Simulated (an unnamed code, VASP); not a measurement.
Ni: VASP beside the unnamed code

The input INCAR:

```
SYSTEM = Ni
PREC = Accurate
ENCUT = 520
EDIFF = 1E-7
ISMEAR = -1
SIGMA = 0.05
LREAL = .False.
LASPH = .True.
NELM = 150
ALGO = Normal
ISIF = 2
LWAVE = .False.
LCHARG = .False.
ISPIN = 2
MAGMOM = 1 1 1 1 1
LORBIT = 11
LMAXMIX = 4
LDIPOL = .True.
IDIPOL = 3
DIPOL = 0.5 0.5 0.500
GGA = PE
IBRION = 2
NSW = 32
EDIFFG = -0.01
KPAR = 8
```

The input KPOINTS:

```
Automatic mesh
0
Gamma
  15 10 1
  0 0 0
```

Contents of POSCAR:

```
Ni
1.0
    2.4880369134      0.0000000000      0.0000000000
    0.0000000000      3.5186155466      0.0000000000
    0.0000000000      0.0000000000     20.9761000000
Ni
5
Direct
    0.0000000000      0.0000000000      0.3860411454
    0.5000000000      0.5000000000      0.4386670200
    0.0000000000      0.0000000000      0.5000002784
    0.5000000000      0.5000000000      0.5613327553
    0.0000000000      0.0000000000      0.6139588009
```

Input for the unnamed code:

```yaml
crystal:
  lattice:
    - [2.4880369134, 0.0, 0.0]
    - [0.0, 3.5186155466, 0.0]
    - [0.0, 0.0, 20.9761]
  atoms:
    - { symbol: Ni, position: [0.0, 0.0, 0.3860411454], spin: 1.0 }
    - { symbol: Ni, position: [0.5, 0.5, 0.43866702], spin: 1.0 }
    - { symbol: Ni, position: [0.0, 0.0, 0.5000002784], spin: 1.0 }
    - { symbol: Ni, position: [0.5, 0.5, 0.5613327553], spin: 1.0 }
    - { symbol: Ni, position: [0.0, 0.0, 0.6139588009], spin: 1.0 }
magnetization:
  spin_polarized: true
kpoints:
  mp_grid: { grid: [15, 10, 1] }
scf:
  occupations: { method: fermi_dirac, width: 0.05 }
hamiltonian:
  xc: pbe
  pseudopotentials: { kind: all_electron, lapw: { basis_error: 0.001 } }
output:
  forces: true
  stress: true
  eigenvalues: true
relax:
  f_tol: 0.01
  max_steps: 12
efield:
  axis: 3
  amplitude: 0
  dipole_correction: true
```

Alike in both runs: task relaxation of the atoms; functional PBE; k mesh 15 × 10 × 1; occupations fermi-dirac, width 0.05 eV; collinear spin.

```csv
,VASP,unnamed code
version,VASP 6.6.1,unnamed code
potentials or method,"VASP PAW PBE potentials, release 64 (Ni), cutoff 520 eV","all-electron LAPW, scalar-relativistic"
```

The unnamed code gave:

- net moment per atom (μB): 0.71
- size of the moment on the site where the two differ most (μB): 0.72

Problem. Estimate VASP's values.

Solution. net moment per atom (μB): 0.70; size of the moment on the site where the two differ most (μB): 0.68.

Site moments also hang on the region over which each program counts them. The unnamed code ran all-electron here, and VASP with PAW potentials.

Cost of the runs:

- unnamed code: 10 min of wall time on 3 threads of an Arm Neoverse V1, started by `dft run input.yaml --threads 3 --pin off --max-ram 9216MiB --backend cpu --events-out ev --progress --plain --runs-dir out`.

Each time is that of a single run on a host shared with other jobs, which can slow it. The unnamed code's time covers its whole relaxation, of 2 steps. The unnamed code was a development build.
